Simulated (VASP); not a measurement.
# Cu (I4/mmm) in VASP: a series of runs

The runs below take Cu through single point, with r2SCAN.

Program: VASP 6.6.1. These are calculated values, not measurements. Logs are shortened: lines on timing, memory, paths and dates and some standing lists are left out, and cuts for length are marked.

**1. The cell of the first run**

The structure is tetragonal, space group I4/mmm (No. 139). The conventional cell has a = 2.529 Å, b = 2.529 Å, c = 3.631 Å, α = 90.00°, β = 90.00°, γ = 90.00°. Within 3.3 Å of Cu (site symmetry 4/mmm) lie 12 Cu at 2.53 to 2.55 Å.

**2. Single point, r2SCAN (strain +0.0150 x Voigt [0, 1, 0, 0, 0, 0])**

POSCAR reads:

```
Cu
1.0
    0.0000000000      1.8152665136      1.7884399149
    1.7884399149      0.0000000000      1.7884399149
    1.7884399149      1.8152665136      0.0000000000
Cu
1
Direct
    0.0000000000      0.0000000000      0.0000000000
```

INCAR.step1 reads:

```
  PREC = Accurate
  ENCUT = 520
  ISMEAR = 0
  SIGMA = 0.15
  LREAL = False
  LASPH = True
  NELM = 60
  NBANDS = 12
  GGA = PE
  ALGO = Normal
  EDIFF = 1E-4
  LWAVE = True
  LCHARG = False
```

INCAR.step2 reads:

```
  PREC = Accurate
  ENCUT = 520
  EDIFF = 1E-7
  ISMEAR = 0
  SIGMA = 0.15
  LREAL = False
  LASPH = True
  NELM = 60
  ALGO = Normal
  ISIF = 2
  LWAVE = False
  LCHARG = True
  METAGGA = R2SCAN
  LMIXTAU = True
  LELF = True
  LVHAR = True
  NBANDS = 12
  ISTART = 1
```

KPOINTS reads:

```
regular mesh
0
Gamma
  28 28 28
```

Potentials or basis: VASP PAW PBE potentials, release 64 (Cu).

Command:

```console
> cat potpaw_PBE.64/Cu/POTCAR > POTCAR
> cp INCAR.step1 INCAR
> mpirun -np 1 vasp_std > vasp.out
> cp INCAR.step2 INCAR
> mpirun -np 1 vasp_std > vasp.out
```

OUTCAR:

```text
PREC = Accurate
   ENCUT = 520
   EDIFF = 1E-7
   ISMEAR = 0
   LREAL = False
   LASPH = True
   NELM = 60
   ISIF = 2
   METAGGA = R2SCAN
   ISTART = 1

 ion  position               nearest neighbor table
   1  0.000  0.000  0.000-

  LATTYP: Found a body centered tetragonal cell.
 ALAT       =     2.5292359831
 C/A-ratio  =     1.4354267658

  Lattice vectors:

 A1 = (   0.0000000000,  -1.8152665136,   1.7884399149)
 A2 = (   0.0000000000,  -1.8152665136,  -1.7884399149)
 A3 = (   1.7884399149,   1.8152665136,   0.0000000000)

Analysis of symmetry for initial positions (statically):
=====================================================================
 Subroutine PRICEL returns:
 Original cell was already a primitive cell.

 Routine SETGRP: Setting up the symmetry group for a
 body centered tetragonal supercell.

 Subroutine GETGRP returns: Found 16 space group operations
 (whereof 16 operations were pure point group operations)
 out of a pool of 16 trial point group operations.

The static configuration has the point symmetry D_4h.

Analysis of symmetry for dynamics (positions and initial velocities):
=====================================================================
 Subroutine PRICEL returns:
 Original cell was already a primitive cell.

 Routine SETGRP: Setting up the symmetry group for a
 body centered tetragonal supercell.

 Subroutine GETGRP returns: Found 16 space group operations
 (whereof 16 operations were pure point group operations)
 out of a pool of 16 trial point group operations.

The dynamic configuration has the point symmetry D_4h.

 Subroutine INISYM returns: Found 16 space group operations
 (whereof 16 operations are pure point group operations),
 and found     1 'primitive' translations

----------------------------------------------------------------------------------------

                                     Primitive cell

  volume of cell :      11.6123

  direct lattice vectors                    reciprocal lattice vectors
     0.000000000  1.815266514  1.788439915    -0.279573273  0.275441648  0.279573273
     1.788439915  0.000000000  1.788439915     0.279573273 -0.275441648  0.279573273
     1.788439915  1.815266514  0.000000000     0.279573273  0.275441648 -0.279573273

  length of vectors
     2.548275857  2.529235983  2.548275857     0.481861527  0.481861527  0.481861527

  position of ions in fractional coordinates (direct lattice)
     0.000000000  0.000000000  0.000000000

  ion indices of the primitive-cell ions
   primitive index   ion index
                 1           1

----------------------------------------------------------------------------------------

 KPOINTS: regular mesh

Automatic generation of k-mesh.
 Grid dimensions read from file:
 generate k-points for:   28   28   28

 Generating k-lattice:

  Cartesian coordinates                     Fractional coordinates (reciprocal lattice)
    -0.009984760  0.009837202  0.009984760     0.035714286  0.000000000  0.000000000
     0.009984760 -0.009837202  0.009984760     0.000000000  0.035714286  0.000000000
     0.009984760  0.009837202 -0.009984760     0.000000000  0.000000000  0.035714286

  Length of vectors
     0.017209340  0.017209340  0.017209340

  Shift w.r.t. Gamma in fractional coordinates (k-lattice)
     0.000000000  0.000000000  0.000000000

 Subroutine IBZKPT returns following result:
 ===========================================

 Found   1639 irreducible k-points:

 Following reciprocal coordinates:
            Coordinates               Weight
  0.000000  0.000000  0.000000      1.000000
  0.035714  0.000000  0.000000      8.000000
  0.071429  0.000000  0.000000      8.000000
  0.107143  0.000000  0.000000      8.000000
  0.142857  0.000000  0.000000      8.000000
  0.178571  0.000000  0.000000      8.000000
[... 16 lines left out ...]
  0.285714  0.035714 -0.000000     16.000000
  0.321429  0.035714 -0.000000     16.000000
 [... further k-points ...]
   k-points           NKPTS =   1639   k-points in BZ     NKDIM =   1639   number of bands    NBANDS=     12
   number of dos      NEDOS =    301   number of ions     NIONS =      1
   total plane-waves  NPLWV =   8000
   dimension x,y,z NGX =    20 NGY =   20 NGZ =   20
   dimension x,y,z NGXF=    40 NGYF=   40 NGZF=   40
   ions per type =               1
   NGX,Y,Z   is equivalent  to a cutoff of  13.05, 13.15, 13.05 a.u.
   NGXF,Y,Z  is equivalent  to a cutoff of  26.10, 26.29, 26.10 a.u.
 SYSTEM =  unknown system
   PREC   = accura    normal or accurate (medium, high low for compatibility)
   ISTART =      1    job   : 0-new  1-cont  2-samecut
   ICHARG =      0    charge: 1-file 2-atom 10-const
   ISPIN  =      1    spin polarized calculation?
   LNONCOLLINEAR =      F non collinear calculations
   LSORBIT =      F    spin-orbit coupling
   LASPH  =      T    aspherical Exc in radial PAW
   ENCUT  =  520.0 eV  38.22 Ry    6.18 a.u.   4.74  4.70  4.74*2*pi/ulx,y,z
   NELM   =     60;   NELMIN=  2; NELMDL=  0     # of ELM steps
   EDIFF  = 0.1E-06   stopping-criterion for ELM
   LREAL  =      F    real-space projection
   EDIFFG = 0.1E-05   stopping-criterion for IOM
   NSW    =      0    number of steps for IOM
   IBRION =     -1    ionic relax: 0-MD 1-quasi-New 2-CG
   NFREE  =      0    steps in history (QN), initial steepest desc. (CG)
   ISIF   =      2    stress and relaxation
   ISYM   =      2    0-nonsym 1-usesym 2-fastsym
   POTIM  = 0.5000    time-step for ionic-motion
   TEBEG  =    0.0;   TEEND  =   0.0 temperature during run
   PSTRESS=    0.0 pullay stress
   NELECT =      11.0000    total number of electrons
   NUPDOWN=      -1.0000    fix difference up-down
   EMIN   =  10.00;   EMAX   =-10.00  energy-range for DOS
   EFERMI =   0.00;   METHOD = LEGACY
   ISMEAR =     0;   SIGMA  =   0.15  broadening in eV -4-tet -1-fermi 0-gaus
   EFERMI_NEDOS =   21; number of points for ismear=-14 and -15
   IALGO  =     38    algorithm
   IMIX   =      4    mixing-type and parameters
     AMIX     =   0.40;   BMIX     =  1.00
     AMIX_MAG =   1.60;   BMIX_MAG =  1.00
  volume/ion in A,a.u.               =      11.61        78.36
  Fermi-wavevector in a.u.,A,eV,Ry     =   1.607802  3.038306 35.171452  2.585029
  Thomas-Fermi vector in A             =   2.703773
   LORBIT       =      0    0 simple, 1 ext, 2 COOP (PROOUT), +10 PAW based schemes
   METAGGA = R2SCAN    functional components
   LHFCALC =     F    Hartree Fock is set to
   AEXX    =    0.0000 exact exchange contribution
   IVDW    =     0    specifies the selected vdW correction
   LEPSILON=     F    determine dielectric tensor
   LRPA    =     F    only Hartree local field effects (RPA)
 non-spin polarized calculation
 Gauss-broadening in eV      SIGMA  =   0.15
  energy-cutoff  :      520.00
  volume of cell :       11.61
 maximum number of plane-waves:       331
   NGX =  9   NGY =  9   NGZ =  9

 number of electron      11.0000009 magnetization

 Free energy of the ion-electron system (eV)
  ---------------------------------------------------
  ext. energy  EPLUGINS =         0.00000000
  ---------------------------------------------------
  free energy    TOTEN  =       -10.82767362 eV

  energy without entropy =      -10.82495514  energy(sigma->0) =      -10.82631438

 E-fermi :   7.6249     XC(G=0): -13.8588

 val. band max:        7.6198316648   @ k =   0.5000   0.2143   0.0714
 cond. band min:       7.6254821152   @ k =   0.4643   0.2143  -0.0000
 fundamental gap:      0.0056504505
 Fermi energy:         7.6248587359

 k-point     1 :       0.0000    0.0000    0.0000
  band No.  band energies     occupation
      1      -2.1952      2.00000
      2       4.3669      2.00000
      3       4.4421      2.00000
      4       4.4421      2.00000
      5       5.2159      2.00000
      6       5.2904      2.00000
      7      31.1347      0.00000
      8      34.2483      0.00000
      9      34.3254      0.00000
     10      34.3256      0.00000
     11      36.6870      0.00000
     12      36.6870      0.00000

 k-point     2 :       0.0357    0.0000    0.0000
  band No.  band energies     occupation
      1      -2.1462      2.00000
      2       4.3688      2.00000
      3       4.4389      2.00000
      4       4.4515      2.00000
      5       5.2125      2.00000
      6       5.2862      2.00000
      7      30.9210      0.00000
      8      33.3990      0.00000
      9      34.0821      0.00000
     10      34.1381      0.00000
     11      36.9453      0.00000
     12      36.9729      0.00000

 k-point     3 :       0.0714    0.0000    0.0000
  band No.  band energies     occupation
      1      -1.9999      2.00000
      2       4.3591      2.00000
      3       4.4443      2.00000
      4       4.4781      2.00000
      5       5.2036      2.00000
      6       5.2748      2.00000
      7      29.9829      0.00000
      8      32.4220      0.00000
      9      33.6549      0.00000
     10      33.7269      0.00000
     11      37.5627      0.00000
     12      37.5903      0.00000
[... 286 lines left out ...]
 k-point    23 :       0.2857    0.0357   -0.0000
  band No.  band energies     occupation
      1       0.4612      2.00000
      2       4.1393      2.00000
      3       4.5290      2.00000
      4       4.5897      2.00000
      5       5.3647      2.00000
      6       5.4685      2.00000
      7      19.5661      0.00000
      8      30.1610      0.00000
      9      30.4893      0.00000
     10      33.2225      0.00000
     11      35.9030      0.00000
     12      37.7966      0.00000

 k-point    24 :       0.3214    0.0357   -0.0000
  band No.  band energies     occupation
      1       1.0290      2.00000
      2       4.2327      2.00000
      3       4.4901      2.00000
      4       4.5507      2.00000
      5       5.4835      2.00000
      6       5.5664      2.00000
      7      17.8417      0.00000
      8      29.9151      0.00000
      9      30.2964      0.00000
     10      32.7707      0.00000
     11      35.3651      0.00000
     12      37.0487      0.00000

 [... further k-points ...]

------------------------ aborting loop because EDIFF is reached ----------------------------------------

  FORCE on cell =-STRESS in cart. coord.  units (eV):
  Direction    XX          YY          ZZ          XY          YZ          ZX
  --------------------------------------------------------------------------------------
  -------------------------------------------------------------------------------------
  Total       -0.1047997     -0.1767089     -0.1047997      0.0000000     -0.0000000      0.0000000
  in kB      -14.4594418    -24.3809144    -14.4594418      0.0000000     -0.0000000      0.0000000
  external PRESSURE =     -17.7665993 kB  Pullay stress =       0.0000000 kB

 VOLUME and BASIS-vectors are now :
 -----------------------------------------------------------------------------
  energy-cutoff  :      520.00
  volume of cell :       11.61
      direct lattice vectors                 reciprocal lattice vectors
     0.000000000  1.815266514  1.788439915    -0.279573273  0.275441648  0.279573273
     1.788439915  0.000000000  1.788439915     0.279573273 -0.275441648  0.279573273
     1.788439915  1.815266514  0.000000000     0.279573273  0.275441648 -0.279573273

 POSITION                                       TOTAL-FORCE (eV/Angst)
 -----------------------------------------------------------------------------------
      0.00000      0.00000      0.00000         0.000000      0.000000     -0.000000
 -----------------------------------------------------------------------------------
    total drift:                                0.000000      0.000000      0.000000

  FREE ENERGIE OF THE ION-ELECTRON SYSTEM (eV)
  ---------------------------------------------------
  free  energy   TOTEN  =       -10.8276736216 eV

  energy  without entropy=      -10.8249551408  energy(sigma->0) =      -10.82631438
```

Wall time 6.3 min (1 thread of Intel Xeon 6975P-C (Granite Rapids), shared host); peak memory 0.33 GiB.

Results:

| Property | Result |
| --- | --- |
| Free energy | -10.8277 eV |
| Pressure | -1.8 GPa |
| Band gap on the k mesh | zero (an odd number of electrons rules out a gap without spin polarisation) |

Levels at points of the mesh, in eV from the Fermi level:
```csv
k point,band 2,band 3,band 4,band 5,band 6,band 7,band 8,band 9,band 10,band 11
"(0.00, 0.00, 0.00)",-3.26,-3.18,-3.18,-2.41,-2.33,23.51,26.62,26.70,26.70,29.06
"(0.50, 0.00, 0.00)",-3.29,-3.22,-1.78,-1.75,-1.11,4.04,21.93,23.22,23.65,26.07
"(0.50, 0.50, 0.00)",-4.69,-1.80,-1.63,-1.58,1.67,7.67,13.75,13.77,18.18,21.31
"(0.50, 0.00, 0.50)",-4.68,-1.80,-1.61,-1.61,1.33,7.27,14.13,14.13,18.49,21.65
```

Caveat: the cell differs from its parent crystal (strain +0.0150 x Voigt [0, 1, 0, 0, 0, 0]); the PAW data sets were made with another functional, which shifts forces and pressure a little.

**3. Single point, r2SCAN (strain +0.0200 x Voigt [0, 1, 0, 0, 0, 0])**

POSCAR reads:

```
Cu
1.0
    0.0000000000      1.8242087132      1.7884399149
    1.7884399149      0.0000000000      1.7884399149
    1.7884399149      1.8242087132      0.0000000000
Cu
1
Direct
    0.0000000000      0.0000000000      0.0000000000
```

INCAR.step1 reads:

```
SYSTEM = Cu
PREC     = Accurate       ! precision mode
ENCUT    = 520            ! plane-wave cutoff, eV
ISMEAR   = 0              ! smearing method
SIGMA    = 0.15           ! smearing width, eV
LREAL    = .False.        ! projectors in reciprocal space
LASPH    = .True.         ! aspherical terms in the spheres
NELM     = 60             ! most SCF steps
NBANDS   = 12             ! bands
GGA      = PE             ! functional
ALGO     = Normal         ! electronic algorithm
EDIFF    = 1E-4           ! SCF threshold, eV
LWAVE    = .True.         ! write WAVECAR
LCHARG   = .False.        ! write CHGCAR
```

INCAR.step2 reads:

```
SYSTEM = Cu
PREC     = Accurate       ! precision mode
ENCUT    = 520            ! plane-wave cutoff, eV
EDIFF    = 1E-6           ! SCF threshold, eV
ISMEAR   = 0              ! smearing method
SIGMA    = 0.15           ! smearing width, eV
LREAL    = .False.        ! projectors in reciprocal space
LASPH    = .True.         ! aspherical terms in the spheres
NELM     = 60             ! most SCF steps
ALGO     = Normal         ! electronic algorithm
ISIF     = 2              ! what is computed and relaxed
LWAVE    = .False.        ! write WAVECAR
LCHARG   = .False.        ! write CHGCAR
METAGGA  = R2SCAN         ! meta-GGA
LMIXTAU  = .True.       
NBANDS   = 12             ! bands
ISTART   = 1
```

KPOINTS reads:

```
Automatic mesh
0
Gamma
  28 28 28
  0 0 0
```

Potentials or basis: VASP PAW PBE potentials, release 64 (Cu).

Command:

```console
> cat potpaw_PBE.64/Cu/POTCAR > POTCAR
> cp INCAR.step1 INCAR
> mpirun -np 1 vasp_std > vasp.out
> cp INCAR.step2 INCAR
> mpirun -np 1 vasp_std > vasp.out
```

OUTCAR:

```text
SYSTEM = Cu
   PREC = Accurate
   ENCUT = 520
   EDIFF = 1E-6
   ISMEAR = 0
   LREAL = .False.
   LASPH = .True.
   NELM = 60
   ISIF = 2
   METAGGA = R2SCAN
   ISTART = 1

 ion  position               nearest neighbor table
   1  0.000  0.000  0.000-

  LATTYP: Found a body centered tetragonal cell.
 ALAT       =     2.5292359831
 C/A-ratio  =     1.4424978336

  Lattice vectors:

 A1 = (   0.0000000000,  -1.8242087132,   1.7884399149)
 A2 = (   0.0000000000,  -1.8242087132,  -1.7884399149)
[... 539 lines left out ...]
     12      36.8465      0.00000

 [... further k-points ...]

------------------------ aborting loop because EDIFF is reached ----------------------------------------

  FORCE on cell =-STRESS in cart. coord.  units (eV):
  Direction    XX          YY          ZZ          XY          YZ          ZX
  --------------------------------------------------------------------------------------
  -------------------------------------------------------------------------------------
  Total       -0.1506609     -0.2462696     -0.1506609      0.0000000      0.0000000      0.0000000
  in kB      -20.6851076    -33.8117898    -20.6851076      0.0000000      0.0000000      0.0000000
  external PRESSURE =     -25.0606684 kB  Pullay stress =       0.0000000 kB

 VOLUME and BASIS-vectors are now :
 -----------------------------------------------------------------------------
  energy-cutoff  :      520.00
  volume of cell :       11.67
      direct lattice vectors                 reciprocal lattice vectors
     0.000000000  1.824208713  1.788439915    -0.279573273  0.274091444  0.279573273
     1.788439915  0.000000000  1.788439915     0.279573273 -0.274091444  0.279573273
     1.788439915  1.824208713  0.000000000     0.279573273  0.274091444 -0.279573273

 POSITION                                       TOTAL-FORCE (eV/Angst)
 -----------------------------------------------------------------------------------
      0.00000      0.00000      0.00000         0.000000      0.000000     -0.000000
 -----------------------------------------------------------------------------------
    total drift:                                0.000000      0.000000      0.000000

  FREE ENERGIE OF THE ION-ELECTRON SYSTEM (eV)
  ---------------------------------------------------
  free  energy   TOTEN  =       -10.8267007921 eV

  energy  without entropy=      -10.8239372465  energy(sigma->0) =      -10.82531902
```

OSZICAR.step1:

```text
N       E                     dE             d eps       ncg     rms          rms(c)
DAV:   1     0.426308391834E+02    0.42631E+02   -0.54154E+03 43572   0.155E+03
DAV:   2    -0.328873155613E+01   -0.45920E+02   -0.42274E+02 40524   0.204E+02
DAV:   3    -0.462548356198E+01   -0.13368E+01   -0.13268E+01 45932   0.399E+01
DAV:   4    -0.463379577178E+01   -0.83122E-02   -0.83111E-02 44512   0.278E+00
DAV:   5    -0.463387233794E+01   -0.76566E-04   -0.76565E-04 46524   0.272E-01    0.770E+00
DAV:   6    -0.409693937656E+01    0.53693E+00   -0.14353E+01 46856   0.720E+01    0.386E+00
DAV:   7    -0.373789044305E+01    0.35905E+00   -0.22467E+00 46872   0.284E+01    0.596E-01
DAV:   8    -0.372642400495E+01    0.11466E-01   -0.43628E-03 44580   0.894E-01    0.290E-01
DAV:   9    -0.372493959060E+01    0.14844E-02   -0.90491E-03 49008   0.166E+00    0.291E-02
DAV:  10    -0.372494126449E+01   -0.16739E-05   -0.30177E-05 24144   0.100E-01
   1 F= -.37249413E+01 E0= -.37234830E+01  d E =-.291660E-02
```

It took 6.4 min on 1 thread of Intel Xeon 6975P-C (Granite Rapids), shared host; peak memory 0.32 GiB.

What came out:

```
Free energy            : -10.8267 eV
Pressure               : -2.5 GPa
Band gap on the k mesh : zero (an odd number of electrons rules out a gap without spin polarisation)
```

Stress tensor (GPa, compression positive):
```
-2.07  0.00  0.00
 0.00 -3.38  0.00
 0.00  0.00 -2.07
```

Caveat: the cell differs from its parent crystal (strain +0.0200 x Voigt [0, 1, 0, 0, 0, 0]); the PAW data sets were made with another functional, which shifts forces and pressure a little.
